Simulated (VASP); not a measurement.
# TaAl14N16 (a cell with a defect) in VASP: settings compared

TaAl14N16 (a cell with a defect) is run at these levels: PBE, PBE0; tasks: single point.

Program: VASP 6.6.1. These are calculated values, not measurements. Logs are shortened: lines on timing, memory, paths and dates and some standing lists are left out, and cuts for length are marked.

**1. The cell of the first run**

The cell holds a defect, 31 atoms: a = 6.260 Å, b = 6.260 Å, c = 10.035 Å, α = 90.00°, β = 90.00°, γ = 120.00°.

**2. Single point, PBE**

Input file INCAR:

```
ALGO     = Normal         # electronic algorithm
EDIFF    = 1E-6           # SCF threshold, eV
ENCUT    = 520            # plane-wave cutoff, eV
GGA      = PE             # functional
GGA_COMPAT= F            
ISIF     = 2              # what is computed and relaxed
ISMEAR   = -1             # smearing method
LASPH    = T              # aspherical terms in the spheres
LCHARG   = F              # write CHGCAR
LREAL    = Auto         
LWAVE    = F              # write WAVECAR
NBANDS   = 88             # bands
NELECT   = 134.0        
NELM     = 120            # most SCF steps
PREC     = Accurate       # precision mode
SIGMA    = 0.01           # smearing width, eV
```

Input file KPOINTS:

```
k-points
0
Gamma
  1 1 1
```

Input file POSCAR:

```
TaAl14N16
1.0
    6.2595139102      0.0000000601      0.0000000000
   -3.1297570100      5.4208980298      0.0000000000
    0.0000000000      0.0000000000     10.0348065900
Ta N Al
1 16 14
Direct
    0.3335118891      0.1669154777      0.2311698091
    0.3452043486      0.1552253412      0.4155695674
    0.1575717590      0.3428557120      0.1854228244
    0.3391136399      0.1613147991      0.9590572461
    0.1691248722      0.3313019589      0.7573449267
    0.3440726507      0.6889049705      0.4414267932
    0.1528294714      0.8123344398      0.1879127952
    0.3418526460      0.6811731977      0.9415291983
    0.1696207312      0.8376625405      0.6899197403
    0.8115200276      0.1563497395      0.4414246376
    0.6880929904      0.3475962897      0.1879118796
    0.8192553380      0.1585731066      0.9415294276
    0.6627664666      0.3308055072      0.6899199409
    0.8330772984      0.6673501388      0.4477499280
    0.6690204049      0.8314041384      0.1925372449
    0.8343109242      0.6661161677      0.9354885476
    0.6675571094      0.8328682063      0.6903193932
    0.3362362530      0.1641918863      0.7531526193
    0.1637681453      0.3366597022      0.9609048554
    0.3356614066      0.6641328177      0.2611007798
    0.1717243598      0.8316424732      0.4957824759
    0.3373435568      0.6689986687      0.7453619552
    0.1636805350      0.8244319431      0.9942021388
    0.8362926696      0.1647628847      0.2610991117
    0.6687879041      0.3287012165      0.4957824283
    0.8314282349      0.1630819348      0.7453628130
    0.6759963421      0.3367458894      0.9942018230
    0.8303028717      0.6701217556      0.2577654848
    0.6615728363      0.8388515082      0.4973488353
    0.8329459638      0.6674811304      0.7412647957
    0.6663068136      0.8341188055      0.9997913627
```

Potentials or basis: VASP PAW PBE potentials, release 64 (Ta_pv, N, Al).

Run with:

```bash
$ cat potpaw_PBE.64/Ta_pv/POTCAR potpaw_PBE.64/N/POTCAR potpaw_PBE.64/Al/POTCAR > POTCAR
$ mpirun -np 1 vasp_gam > vasp.out
```

OUTCAR:

```text
EDIFF = 1E-6
   ENCUT = 520
   GGA = PE
   ISIF = 2
   ISMEAR = -1
   LASPH = T
   LREAL = Auto
   NELECT = 134.0
   NELM = 120
   PREC = Accurate

 ion  position               nearest neighbor table
   1  0.334  0.167  0.231-   2 1.85   3 1.96   7 1.97  11 1.97  23 3.02  27 3.02  20 3.12  24 3.12
                            28 3.14  28 3.14  24 3.17  20 3.17  21 3.22  25 3.22  19 3.28
   2  0.345  0.155  0.416-   1 1.85  21 1.93  25 1.93
   3  0.158  0.343  0.185-  20 1.90  24 1.90   1 1.96  19 2.25
   4  0.339  0.161  0.959-  27 1.86  23 1.86  19 1.90  18 2.07
   5  0.169  0.331  0.757-  18 1.81  26 1.83  22 1.83  19 2.04
   6  0.344  0.689  0.441-  21 1.80  29 1.81  20 1.81
   7  0.153  0.812  0.188-  28 1.89  20 1.94  23 1.95   1 1.97
   8  0.342  0.681  0.942-  23 1.82  31 1.85  19 1.88  22 1.97
   9  0.170  0.838  0.690-  18 1.88  30 1.90  22 1.91  21 1.95
  10  0.812  0.156  0.441-  25 1.80  29 1.81  24 1.81
  11  0.688  0.348  0.188-  28 1.89  24 1.94  27 1.95   1 1.97
  12  0.819  0.159  0.942-  27 1.82  31 1.85  19 1.88  26 1.97
  13  0.663  0.331  0.690-  18 1.88  30 1.90  26 1.91  25 1.95
  14  0.833  0.667  0.448-  21 1.90  25 1.90  28 1.91  29 1.92
  15  0.669  0.831  0.193-  28 1.87  24 1.93  20 1.93  31 1.93
  16  0.834  0.666  0.935-  23 1.88  27 1.88  31 1.93  30 1.95
[... 15 lines left out ...]
  25  0.669  0.329  0.496-  10 1.80  14 1.90   2 1.93  13 1.95  24 2.96  28 3.02  29 3.04  26 3.07
                            30 3.07  21 3.11  21 3.15  18 3.15  29 3.22   1 3.22
  26  0.831  0.163  0.745-   5 1.83  17 1.87  13 1.91  12 1.97  19 2.82  29 3.05  27 3.07  25 3.07
                            22 3.09  18 3.10  30 3.11  31 3.11  30 3.15  18 3.16  22 3.17
  27  0.676  0.337  0.994-  12 1.82   4 1.86  16 1.88  11 1.95   1 3.02  18 3.04  23 3.05  26 3.07
                            19 3.07  30 3.11  31 3.12  31 3.14  28 3.20  23 3.21  19 3.22  24 3.23
  28  0.830  0.670  0.258-  15 1.87  11 1.89   7 1.89  14 1.91  29 3.02  25 3.02  21 3.02  24 3.08
                            20 3.08  31 3.14   1 3.14   1 3.14  20 3.18  24 3.18  27 3.20  23 3.20
  29  0.662  0.839  0.497-  10 1.81   6 1.81  14 1.92  17 1.94  20 2.96  24 2.96  28 3.02  25 3.04
                            21 3.04  22 3.05  26 3.05  30 3.07  21 3.22  25 3.22
  30  0.833  0.667  0.741-  17 1.86   9 1.90  13 1.90  16 1.95  21 3.07  25 3.07  29 3.07  26 3.11
                            22 3.11  27 3.11  23 3.11  18 3.13  18 3.13  22 3.15  26 3.15  31 3.16
  31  0.666  0.834  1.000-  12 1.85   8 1.85  16 1.93  15 1.93  26 3.11  22 3.11  27 3.12  23 3.12
                            28 3.14  23 3.14  27 3.14  19 3.15  19 3.15  30 3.16  24 3.18  20 3.18

  LATTYP: Found a hexagonal cell.
 ALAT       =     6.2595139102
 C/A-ratio  =     1.6031287308

  Lattice vectors:

 A1 = (   6.2595139102,   0.0000000601,   0.0000000000)
 A2 = (  -3.1297570100,   5.4208980298,   0.0000000000)
 A3 = (   0.0000000000,   0.0000000000,  10.0348065900)

[... 173 lines left out ...]
   NELECT =     134.0000    total number of electrons
   NUPDOWN=      -1.0000    fix difference up-down
   EMIN   =  10.00;   EMAX   =-10.00  energy-range for DOS
   EFERMI =   0.00;   METHOD = LEGACY
   ISMEAR =    -1;   SIGMA  =   0.01  broadening in eV -4-tet -1-fermi 0-gaus
   EFERMI_NEDOS =   21; number of points for ismear=-14 and -15
   IALGO  =     38    algorithm
   IMIX   =      4    mixing-type and parameters
     AMIX     =   0.40;   BMIX     =  1.00
     AMIX_MAG =   1.60;   BMIX_MAG =  1.00
  volume/ion in A,a.u.               =      10.98        74.12
  Fermi-wavevector in a.u.,A,eV,Ry     =   1.199691  2.267088 19.582308  1.439259
  Thomas-Fermi vector in A             =   2.335547
   LORBIT       =      0    0 simple, 1 ext, 2 COOP (PROOUT), +10 PAW based schemes
   GGA     = PE    functional components
   LHFCALC =     F    Hartree Fock is set to
   AEXX    =    0.0000 exact exchange contribution
   IVDW    =     0    specifies the selected vdW correction
   LEPSILON=     F    determine dielectric tensor
   LRPA    =     F    only Hartree local field effects (RPA)
 non-spin polarized calculation
  energy-cutoff  :      520.00
  volume of cell :      340.50
 maximum number of plane-waves:      4582
 NGX is ok and might be reduce to    48
   NGX = 23   NGY = 23   NGZ = 37

 number of electron     133.9999991 magnetization

 Free energy of the ion-electron system (eV)
  ---------------------------------------------------
  ext. energy  EPLUGINS =         0.00000000
  ---------------------------------------------------
  free energy    TOTEN  =      -220.98254955 eV

  energy without entropy =     -220.98254955  energy(sigma->0) =     -220.98254955

 E-fermi :   7.8113     XC(G=0): -10.7390

 val. band max:        7.5214483060   @ k =   0.0000   0.0000   0.0000
 cond. band min:       9.4234541195   @ k =   0.0000   0.0000   0.0000
 fundamental gap:      1.9020058135
 Fermi energy:         7.8113414937

 k-point     1 :       0.0000    0.0000    0.0000
  band No.  band energies     occupation
      1     -27.8952      2.00000
      2     -27.8343      2.00000
      3     -27.7321      2.00000
      4      -9.7933      2.00000
      5      -9.0408      2.00000
      6      -8.4800      2.00000
[... 71 lines left out ...]
     78      11.2817      0.00000
     79      11.3290      0.00000
 [bands above 79 left out]

------------------------ aborting loop because EDIFF is reached ----------------------------------------

  FORCE on cell =-STRESS in cart. coord.  units (eV):
  Direction    XX          YY          ZZ          XY          YZ          ZX
  --------------------------------------------------------------------------------------
  -------------------------------------------------------------------------------------
  Total       33.3445284     33.8183161     -1.4826066      0.4103122      1.2434242     -2.1536754
  in kB      156.8968795    159.1262053     -6.9761474      1.9306527      5.8507164    -10.1337452
  external PRESSURE =     103.0156458 kB  Pullay stress =       0.0000000 kB

 VOLUME and BASIS-vectors are now :
 -----------------------------------------------------------------------------
  energy-cutoff  :      520.00
  volume of cell :      340.50
      direct lattice vectors                 reciprocal lattice vectors
     6.259513910  0.000000060  0.000000000     0.159756813  0.092235641  0.000000000
    -3.129757010  5.420898030  0.000000000    -0.000000002  0.184471279  0.000000000
     0.000000000  0.000000000 10.034806590     0.000000000  0.000000000  0.099653141

 POSITION                                       TOTAL-FORCE (eV/Angst)
 -----------------------------------------------------------------------------------
      1.56522      0.90483      2.31974         0.002825     -0.001631     -0.118090
      1.67499      0.84146      4.17016         0.012610     -0.007281      0.168878
     -0.08673      1.85859      1.86068        -0.085189      0.049184     -0.013397
      1.61781      0.87447      9.62395        -0.001799      0.001038     -0.009746
      0.02174      1.79595      7.59981        -0.004084      0.002358     -0.011529
     -0.00238      3.73448      4.42963         0.005126      0.001504      0.001983
[... 23 lines left out ...]
      3.12478      3.61835      7.43845        -0.000348      0.000201      0.002725
      1.56017      4.52167     10.03271        -0.004879      0.002817      0.002052
 -----------------------------------------------------------------------------------
    total drift:                                0.017684      0.016121     -0.001392

  FREE ENERGIE OF THE ION-ELECTRON SYSTEM (eV)
  ---------------------------------------------------
  free  energy   TOTEN  =      -220.9825495471 eV

  energy  without entropy=     -220.9825495471  energy(sigma->0) =     -220.98254955
```

OSZICAR:

```text
N       E                     dE             d eps       ncg     rms          rms(c)
DAV:   1     0.105546093162E+04    0.10555E+04   -0.72772E+04   176   0.147E+03
DAV:   2    -0.154948287750E+03   -0.12104E+04   -0.11438E+04   216   0.349E+02
DAV:   3    -0.265595575269E+03   -0.11065E+03   -0.10957E+03   216   0.107E+02
DAV:   4    -0.268110413037E+03   -0.25148E+01   -0.25068E+01   208   0.180E+01
DAV:   5    -0.268161487354E+03   -0.51074E-01   -0.51018E-01   216   0.257E+00    0.482E+01
DAV:   6    -0.221349960911E+03    0.46812E+02   -0.20471E+02   200   0.420E+01    0.167E+01
DAV:   7    -0.221163485026E+03    0.18648E+00   -0.98886E+00   192   0.113E+01    0.122E+01
DAV:   8    -0.220981289753E+03    0.18220E+00   -0.10801E+00   208   0.405E+00    0.389E+00
DAV:   9    -0.220977526033E+03    0.37637E-02   -0.18693E-01   208   0.190E+00    0.710E-01
DAV:  10    -0.220979101713E+03   -0.15757E-02   -0.41252E-02   200   0.720E-01    0.476E-01
DAV:  11    -0.220981081636E+03   -0.19799E-02   -0.69532E-03   208   0.311E-01    0.291E-01
DAV:  12    -0.220982398089E+03   -0.13165E-02   -0.21836E-03   192   0.191E-01    0.748E-02
DAV:  13    -0.220982544248E+03   -0.14616E-03   -0.46328E-04   200   0.822E-02    0.299E-02
DAV:  14    -0.220982540864E+03    0.33839E-05   -0.59658E-05   208   0.322E-02    0.157E-02
DAV:  15    -0.220982547503E+03   -0.66394E-05   -0.27017E-05   208   0.190E-02    0.672E-03
DAV:  16    -0.220982549105E+03   -0.16013E-05   -0.29561E-06   176   0.734E-03    0.326E-03
DAV:  17    -0.220982549547E+03   -0.44241E-06   -0.15115E-06   136   0.451E-03
   1 F= -.22098255E+03 E0= -.22098255E+03  d E =-.154221E-12
```

It took 3 min on 1 thread of Intel Xeon (Emerald Rapids), shared host; peak memory 0.42 GiB.

Results:

```
Free energy   : -220.9825 eV
Largest force : 0.170 eV/Å
```

Forces in eV/Å, atoms in the order of the input:
```
Ta   0.003 -0.002 -0.118
N    0.013 -0.007  0.169
N   -0.085  0.049 -0.013
N   -0.002  0.001 -0.010
N   -0.004  0.002 -0.012
N    0.005  0.002  0.002
N   -0.001 -0.087 -0.012
N    0.000 -0.002  0.004
N    0.001 -0.001 -0.004
N    0.001 -0.005  0.002
N    0.075  0.044 -0.012
N    0.002  0.001  0.004
N    0.001  0.000 -0.004
N   -0.006  0.003  0.004
N   -0.003  0.002  0.000
N    0.000  0.000  0.005
N   -0.001  0.001 -0.007
Al   0.002 -0.001  0.002
Al   0.001 -0.001 -0.003
Al  -0.001 -0.003 -0.018
Al  -0.008 -0.002  0.013
Al   0.001  0.001  0.002
Al   0.002  0.000  0.003
Al   0.002  0.002 -0.018
Al  -0.002  0.008  0.013
Al   0.000 -0.001  0.002
Al   0.001 -0.002  0.003
Al   0.002 -0.001 -0.005
Al   0.005 -0.003  0.004
Al   0.000  0.000  0.003
Al  -0.005  0.003  0.002
```

Caveat: the k points lie up to 1.16 Å⁻¹ apart, too coarse for converged energies, forces and pressures; the cell carries a net charge on a neutralising background, which shifts energy and pressure; the cell is charged against a uniform background, so pressure and absolute levels hang on convention; spin-orbit coupling is left out, which moves the levels of the heavy elements.

**3. Single point, PBE**

Input file INCAR:

```
SYSTEM = TaAl14N16
PREC = Accurate ; ENCUT = 520
EDIFF = 1E-6 ; ISMEAR = -1
SIGMA = 0.01 ; LREAL = Auto
LASPH = .TRUE. ; NELM = 120
ALGO = Normal ; ISIF = 2
LWAVE = .FALSE. ; LCHARG = .FALSE.
GGA = PE ; NELECT = 134.0
NBANDS = 88 ; GGA_COMPAT = .FALSE.
```

Input file KPOINTS:

```
Automatic mesh
0
G
  1 1 1
  0 0 0
```

Input file POSCAR:

```
TaAl14N16
1.0
    6.2595139100      0.0000000600      0.0000000000
   -3.1297570100      5.4208980300      0.0000000000
    0.0000000000      0.0000000000     10.0348065900
Ta N Al
1 16 14
Direct
    0.3335118396      0.1669155138      0.2311697768
    0.3452043985      0.1552253842      0.4155695441
    0.1575718436      0.3428557372      0.1854228064
    0.3391135634      0.1613147812      0.9590572488
    0.1691248808      0.3313019319      0.7573449405
    0.3440726248      0.6889050410      0.4414267440
    0.1528294882      0.8123344078      0.1879128395
    0.3418526346      0.6811731117      0.9415291581
    0.1696206915      0.8376624989      0.6899197247
    0.8115199904      0.1563497315      0.4414246513
    0.6880930274      0.3475962743      0.1879118430
    0.8192553838      0.1585731637      0.9415294570
    0.6627664602      0.3308055142      0.6899199240
    0.8330772630      0.6673501199      0.4477499352
    0.6690204599      0.8314041207      0.1925372435
    0.8343109217      0.6661161914      0.9354885832
    0.6675571561      0.8328682692      0.6903194335
    0.3362363324      0.1641919798      0.7531526325
    0.1637681648      0.3366597158      0.9609048180
    0.3356613943      0.6641327618      0.2611007972
    0.1717243294      0.8316424631      0.4957824504
    0.3373435290      0.6689987452      0.7453619492
    0.1636804991      0.8244318498      0.9942021214
    0.8362927149      0.1647629129      0.2610991031
    0.6687878807      0.3287012502      0.4957824504
    0.8314283091      0.1630820106      0.7453628461
    0.6759963747      0.3367458582      0.9942018225
    0.8303028763      0.6701218009      0.2577655062
    0.6615728825      0.8388515953      0.4973487984
    0.8329459299      0.6674810945      0.7412648100
    0.6663068765      0.8341188001      0.9997913672
```

Potentials or basis: VASP PAW PBE potentials, release 64 (Ta_pv, N, Al).

Run with:

```bash
$ cat potpaw_PBE.64/Ta_pv/POTCAR potpaw_PBE.64/N/POTCAR potpaw_PBE.64/Al/POTCAR > POTCAR
$ mpirun -np 1 vasp_gam > vasp.out
```

Run time: 96 s. Hardware: 1 thread of Intel Xeon (Emerald Rapids), shared host; peak memory 0.42 GiB.

It converged, with:

```
Free energy   : -220.9825 eV
Largest force : 0.170 eV/Å
```

Forces on the atoms (eV/Å):
```
Ta   0.003 -0.002 -0.118
N    0.013 -0.007  0.169
N   -0.085  0.049 -0.013
N   -0.002  0.001 -0.010
N   -0.004  0.002 -0.012
N    0.005  0.002  0.002
N   -0.001 -0.087 -0.012
N    0.000 -0.002  0.004
N    0.001 -0.001 -0.004
N    0.001 -0.005  0.002
N    0.075  0.044 -0.012
N    0.002  0.001  0.004
N    0.001  0.000 -0.004
N   -0.006  0.003  0.004
N   -0.003  0.002  0.000
N    0.000  0.000  0.005
N   -0.001  0.001 -0.007
Al   0.002 -0.001  0.002
Al   0.001 -0.001 -0.003
Al  -0.001 -0.003 -0.018
Al  -0.008 -0.002  0.013
Al   0.001  0.001  0.002
Al   0.002  0.000  0.003
Al   0.002  0.002 -0.018
Al  -0.002  0.008  0.013
Al   0.000 -0.001  0.002
Al   0.001 -0.002  0.003
Al   0.002 -0.001 -0.005
Al   0.005 -0.003  0.004
Al   0.000  0.000  0.003
Al  -0.005  0.003  0.002
```

Levels at points of the mesh, in eV from the Fermi level:
| k point | band 64 | band 65 | band 66 | band 67 | band 68 | band 69 | band 70 | band 71 |
| --- | --- | --- | --- | --- | --- | --- | --- | --- |
| (0.00, 0.00, 0.00) | -2.46 | -2.08 | -1.22 | -0.29 | 1.61 | 1.67 | 1.71 | 1.94 |

Caveat: the k points lie up to 1.16 Å⁻¹ apart, too coarse for converged energies, forces and pressures; the cell carries a net charge on a neutralising background, which shifts energy and pressure; the cell is charged against a uniform background, so pressure and absolute levels hang on convention; spin-orbit coupling is left out, which moves the levels of the heavy elements.

[end of part 1 of 2]
